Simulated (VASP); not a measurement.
Runs of VASP 6.6.1 on Ca. The structure is that of space group Fm-3m (No. 225), or close to it. The cells are those of the table. 

```tsv
task	cell	gap on the mesh (eV)	pressure (GPa)
single point	a = 3.001 Å, angles 60.0°, 1 atom	none	35.2
relaxation of cell and atoms	relaxed to 35 GPa from a = 3.003 Å, angles 60.0°, 1 atom	none	35.0
single point	a = 3.002 Å, angles 60.0°, 1 atom	none	(a)
relaxation of cell and atoms	relaxed to 35 GPa from a = 3.001 Å, angles 60.0°, 1 atom	none	35.0
```

Alike in all rows: level LDA; potentials or basis VASP PAW LDA potentials, release 64 (Ca_sv); no spin polarisation; k mesh 16 × 16 × 16; cutoff (eV) 500; smearing fermi-dirac 0.05 eV.

Q: Fill in the values left out.

A: (a) 35.1.

Caveats: the cell stands under pressure (at least some runs); the cell is relaxed towards a set pressure, so the run minimises the enthalpy, not the energy (at least some runs).

A gap of «none» marks levels without a gap at the run's occupations.

Wall time of the runs: LDA single point (2 runs), 7.1 to 14 s each; LDA cell relaxation (2 runs), 42 to 78 s each. They ran on one MPI rank of various AMD EPYC and Intel Xeon processors. Launch command: `mpirun -np 1 vasp_std > vasp.out`. This isn't a like-for-like benchmark. The hosts were shared with other jobs.
